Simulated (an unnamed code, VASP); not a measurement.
## GdMn3 in VASP and in the unnamed code

INCAR

```
SYSTEM = GdMn3
PREC     = Accurate       ! precision mode
ENCUT    = 520            ! plane-wave cutoff, eV
EDIFF    = 1E-7           ! SCF threshold, eV
ISMEAR   = 0              ! smearing method
SIGMA    = 0.05           ! smearing width, eV
LREAL    = .False.        ! projectors in reciprocal space
LASPH    = .True.         ! aspherical terms in the spheres
NELM     = 150            ! most SCF steps
ALGO     = Normal         ! electronic algorithm
ISIF     = 2              ! what is computed and relaxed
LWAVE    = .False.        ! write WAVECAR
LCHARG   = .True.         ! write CHGCAR
ISPIN    = 2              ! spin polarisation
MAGMOM   = 7.96 -3.7 -3.7 -3.7 ! initial moments
LORBIT   = 11             ! projections on sites
LMAXMIX  = 6              ! l up to which the mixer works
LDAU     = .True.         ! DFT+U
LDAUTYPE = 2            
LDAUL    = 3 -1           ! shell
LDAUU    = 6 0            ! U, eV
LDAUJ    = 0 0          
LDAUPRINT= 1            
GGA      = PE             ! functional
LELF     = .True.         ! ELF
LVHAR    = .True.       
NBANDS   = 40             ! bands
```

The input KPOINTS:

```
Automatic mesh
0
Gamma
  6 6 6
  0 0 0
```

Contents of POSCAR:

```
GdMn3
1.0
    4.1305773977      0.0000000000      0.0000000000
    0.0000000000      4.1305773977      0.0000000000
    0.0000000000      0.0000000000      4.1305773977
Gd Mn
1 3
Direct
    0.0000000000      0.0000000000      0.0000000000
    0.0000000000      0.5000000000      0.5000000000
    0.5000000000      0.5000000000      0.0000000000
    0.5000000000      0.0000000000      0.5000000000
```

Input for the unnamed code:

```yaml
crystal:
  lattice:
    - [4.1305773977, 0.0, 0.0]
    - [0.0, 4.1305773977, 0.0]
    - [0.0, 0.0, 4.1305773977]
  atoms:
    - { symbol: Gd, position: [0.0, 0.0, 0.0], spin: 7.93 }
    - { symbol: Mn, position: [0.0, 0.5, 0.5], spin: -3.66 }
    - { symbol: Mn, position: [0.5, 0.5, 0.0], spin: -3.66 }
    - { symbol: Mn, position: [0.5, 0.0, 0.5], spin: -3.66 }
basis:
  ecutwfc: 420
  ecutrho_ratio: 4
kpoints:
  mp_grid: { grid: [6, 6, 6] }
hamiltonian:
  xc: pbe
  hubbard:
    sites:
      - { species: Gd, l: f, u_eff: 6.0, starting_ns: start.occupation_matrices }
    ns_hold: { iters: 6 }
scf:
  occupations: { method: gaussian, width: 0.05 }
  lower_state_search: "off"
output:
  forces: true
  stress: true
  eigenvalues: true
  populations: true
  hubbard: { sites: [{ species: Gd, l: f }] }
magnetization:
  spin_polarized: true
```

Alike in both runs: task single point; functional PBE; k mesh 6 × 6 × 6; occupations gaussian, width 0.05 eV; collinear spin; Hubbard terms Gd f U = 6.0 eV.

|  | VASP | unnamed code |
| --- | --- | --- |
| version | VASP 6.6.1 | unnamed code |
| potentials or method | VASP PAW PBE potentials, release 64 (Gd, Mn_pv) | scalar-relativistic, plane waves, PAW |
| plane-wave cutoff (eV) | 520 | 420 |
| valence electrons in the cell | 57 | 63 |

|  | VASP | unnamed code | unnamed code less VASP |
| --- | --- | --- | --- |
| gap on the k mesh at the Fermi level (eV) | none | none | - |
| pressure (GPa) | -0.1 | -0.2 | -0.14 |
| net moment per atom (μB) | 0.67 | 0.67 | 0.000 |
| size of the moment on the site where the two differ most (μB) | 7.07 | 7.24 | +0.167 |

Site moments also hang on the region over which each program counts them. The programs project onto different local orbitals, so the same U acts differently, and such runs can settle in different states. A gap of «none» marks a metal or a gap that the smearing closes. VASP's potentials hold 57 valence electrons a cell and the unnamed code's 63, so a difference there can come from the potentials and not from the codes. The unnamed code's warnings: filled band counts differ across k points.

Neither program's run includes spin-orbit coupling.

How long it took:

- unnamed code: 7.4 s of wall time on 2 threads of an Arm Neoverse V2, started by `dft run input.yaml --threads 2 --pin off --max-ram 2662MiB --backend cpu --events-out ev --progress --plain --runs-dir out`.

Each time is that of a single run on a host shared with other jobs, which can slow it. A run may also have computed things that aren't shown. The unnamed code was a development build. These times show the scale of the cost.
